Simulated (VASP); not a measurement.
CdTe:

```
CELL_PARAMETERS angstrom
0.00000 3.20500 3.20500
3.20500 0.00000 3.20500
3.20500 3.20500 0.00000
ATOMIC_POSITIONS crystal
Cd 0.00000 0.00000 0.00000
Te 0.25000 0.25000 0.25000
```

- Program: VASP 6.6.1
- Task: relaxation of cell and atoms
- Functional: PBE
- Potentials or basis: VASP PAW PBE potentials, release 64 (Cd, Te)
- Cutoff: 500 eV
- k mesh: 8 × 8 × 8
- Occupations: gaussian, width 0.02 eV
- Spin: no spin polarisation

At the start: pressure 4.4 GPa; volume 32.92 Å³/atom.

Q: How do energy, volume and symmetry change on relaxing?

A: Over 5 steps the energy falls by 42.2 meV/atom and the volume is 36.30 Å³/atom (+10.2 %); space group F-43m (No. 216, to 0.1 Å) before and after.

The path:
```csv
step,energy change (eV),largest force (eV/Å),pressure (GPa),volume (Å³)
1,0.0000,0.0000,4.39,65.84
2,-0.0773,0.0000,-1.01,74.82
3,-0.0845,0.0000,0.02,72.57
4,-0.0845,0.0000,-0.05,72.70
5,-0.0845,0.0000,0.01,72.59
```

Final structure:
```cif
data_structure
_symmetry_space_group_name_H-M 'P 1'
_symmetry_Int_Tables_number 1
_cell_length_a 4.6824
_cell_length_b 4.6824
_cell_length_c 4.6824
_cell_angle_alpha 60.000
_cell_angle_beta 60.000
_cell_angle_gamma 60.000
_cell_volume 72.59
loop_
_atom_site_label
_atom_site_type_symbol
_atom_site_fract_x
_atom_site_fract_y
_atom_site_fract_z
_atom_site_occupancy
Cd1 Cd 0.00000 0.00000 0.00000 1
Te1 Te 0.25000 0.25000 0.25000 1
```

Cost: the PBE cell relaxation behind this (2 atoms in its input) took 2.3 min (wall time) on one MPI rank of Intel Xeon 8481C. Launch command: `mpirun -np 1 vasp_std > vasp.out`. The host was shared with other jobs, which can slow a run.
